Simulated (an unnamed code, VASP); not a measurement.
# Bi2Te3: VASP beside the unnamed code

```
Bi Te
1.0
     2.23781    1.29200    9.84286
    -2.23781    1.29200    9.84286
     0.00000   -2.58400    9.84286
Bi Te
2 3
Direct
  0.81017 0.81017 0.81017
  0.39982 0.39982 0.39982
  0.60563 0.60563 0.60563
  0.20297 0.20297 0.20297
  0.00642 0.00642 0.00642
```

Alike in both runs: functional PBE; k mesh 6 × 6 × 6; occupations gaussian, width 0.1 eV; no spin polarisation.

The unnamed code relaxed the structure, and its values are those at the end. VASP's run is a single point on that final structure, the one shown.

|  | VASP | unnamed code |
| --- | --- | --- |
| version | VASP 6.6.1 | unnamed code |
| potentials or method | VASP PAW PBE potentials, release 64 (Bi_d, Te) | scalar-relativistic, plane waves, PAW |
| plane-wave cutoff (eV) | 500 | 420 |
| valence electrons in the cell | 48 | 78 |

|  | VASP | unnamed code | unnamed code less VASP |
| --- | --- | --- | --- |
| gap on the k mesh at the Fermi level (eV) | none | none | - |
| pressure (GPa) | 0.1 | 0.1 | +0.01 |
| rms of the force components (eV/Å) | 0.016 | 0.016 | -0.0001 |

A gap of «none» marks a metal or a gap that the smearing closes. VASP's potentials hold 48 valence electrons a cell and the unnamed code's 78, so a difference there can come from the potentials and not from the codes.

Spin-orbit coupling is off throughout.

Time and hardware:

- unnamed code: 19 s of wall time on 8 threads of an Arm Neoverse V2, started by `dft run input.yaml --threads 8 --pin off --max-ram 15360MiB --backend cpu --events-out ev --progress --plain --runs-dir out`.

Each run was timed once on a host shared with other jobs, which can slow it. The unnamed code's time covers its whole relaxation, of 6 steps. The unnamed code was a development build. These times show the scale of the cost.
